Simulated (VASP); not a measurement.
Input of a VASP 6.6.1 run:

Contents of INCAR:

```
SYSTEM = WS3
PREC = Accurate
ENCUT = 500
EDIFF = 1E-6
ISMEAR = 0
SIGMA = 0.1
LREAL = .False.
LASPH = .True.
NELM = 120
ALGO = Normal
ISIF = 2
LWAVE = .False.
LCHARG = .False.
GGA = PS
NBANDS = 24
GGA_COMPAT = .False.
```

The input KPOINTS:

```
regular mesh
0
Gamma
  4 4 4
  0 0 0
```

POSCAR

```
WS3
1.0
    4.7958179850      0.0000000000      0.0000000000
    0.0000000000      4.7958179850      0.0000000000
    0.0000000000      0.0000000000      4.7958179850
W S
1 3
Direct
    0.0000000000      0.0000000000      0.0000000000
    0.0000000000      0.0000000000      0.5000000000
    0.0000000000      0.5000000000      0.0000000000
    0.5000000000      0.0000000000      0.0000000000
```

Potentials or basis: VASP PAW PBE potentials, release 64 (W_sv, S).

Run with:

```bash
$ cat potpaw_PBE.64/W_sv/POTCAR potpaw_PBE.64/S/POTCAR > POTCAR
$ mpirun -np 1 vasp_std > vasp.out
```

(1) Estimate the band gap on the k mesh.

(2) What does it give for the pressure?

Results:

(1) zero (bands 16 and 17 overlap by 1.03 eV).

(2) -8.4 GPa.

Caveat: the cell stands under tension; the PAW data sets were made with another functional, which shifts forces and pressure a little; spin-orbit coupling is left out, which moves the levels of the heavy elements.

Timing: the PBEsol single point behind this (4 atoms in its input) needed 21 s on one MPI rank of Intel Xeon 8481C. The host was shared, so the time is rough.
